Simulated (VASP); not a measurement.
Set up this calculation in VASP 6.6.1, as the native input.

```
Task                   : single point
Functional             : PBE
Potentials or basis    : VASP PAW PBE potentials, release 64 (Li_sv, Al, C, Au, N)
Cutoff                 : 520 eV
k mesh                 : 4 × 4 × 4
Occupations            : gaussian, width 0.1 eV
Spin                   : collinear spin
Starting moments       : [0.0, 0.0, 0.0, 0.0, 0.0, 0.0, 0.0, 0.0, 1.0, 0.0, 0.0, 0.0, 0.0, 0.0, 0.0] μB
Dipole correction      : no
Further INCAR settings : LREAL = Auto; ALGO = Normal; EDIFF = 1e-07; NBANDS = 52
```

The structure of LiAlAuC6N6 lies in POSCAR:

```
LiAlAuC6N6
1.0
    0.0000000000      5.0495000000      5.0495000000
    5.0495000000      0.0000000000      5.0495000000
    5.0495000000      5.0495000000      0.0000000000
Li Al C Au N
1 1 6 1 6
Direct
    0.7500000000      0.7500000000      0.7500000000
    0.5000000000      0.5000000000      0.5000000000
    0.8101792300      0.1898207700      0.1898207700
    0.1898207700      0.1898207700      0.8101792300
    0.8101792300      0.1898207700      0.8101792300
    0.1898207700      0.8101792300      0.8101792300
    0.8101792300      0.8101792300      0.1898207700
    0.1898207700      0.8101792300      0.1898207700
    0.0000000000      0.0000000000      0.0000000000
    0.6943261700      0.3056738300      0.3056738300
    0.3056738300      0.3056738300      0.6943261700
    0.6943261700      0.3056738300      0.6943261700
    0.3056738300      0.6943261700      0.6943261700
    0.6943261700      0.6943261700      0.3056738300
    0.3056738300      0.6943261700      0.3056738300
```

One way to write it, as run:

INCAR

```
ALGO = Normal ; EDIFF = 1E-7
ENCUT = 520 ; GGA = PE
ISIF = 2 ; ISMEAR = 0
ISPIN = 2 ; LASPH = True
LCHARG = False ; LMAXMIX = 4
LORBIT = 11 ; LREAL = Auto
LWAVE = False ; MAGMOM = 0 0 0 0 0 0 0 0 1 0 0 0 0 0 0
NBANDS = 52 ; NELM = 150
PREC = Accurate ; SIGMA = 0.1
```

KPOINTS

```
k-points
0
Gamma
  4 4 4
```

Potentials or basis: VASP PAW PBE potentials, release 64 (Li_sv, Al, C, Au, N).

Launch:

```bash
$ cat potpaw_PBE.64/Li_sv/POTCAR potpaw_PBE.64/Al/POTCAR potpaw_PBE.64/C/POTCAR potpaw_PBE.64/Au/POTCAR potpaw_PBE.64/N/POTCAR > POTCAR
$ mpirun -np 1 vasp_std > vasp.out
```

Results of the run:

- Largest force: 5.474 eV/Å
- Net moment: 2.95 μB per cell
- Site moments: Li +0.04; Al +0.02; C +0.15; Au +0.65; N +0.02 μB
- Valence electrons inside the program's atomic spheres: Li 2.03; Al 0.67; C 2.64; Au 10.75; N 3.92

Caveat: forces of over 1 eV/Å act on the atoms, so gaps and moduli don't describe the material at rest.

It took 6.5 min on 1 thread of Intel(R) Xeon(R) 6975P-C (Granite Rapids), on a shared host, peak memory 0.6 GiB.
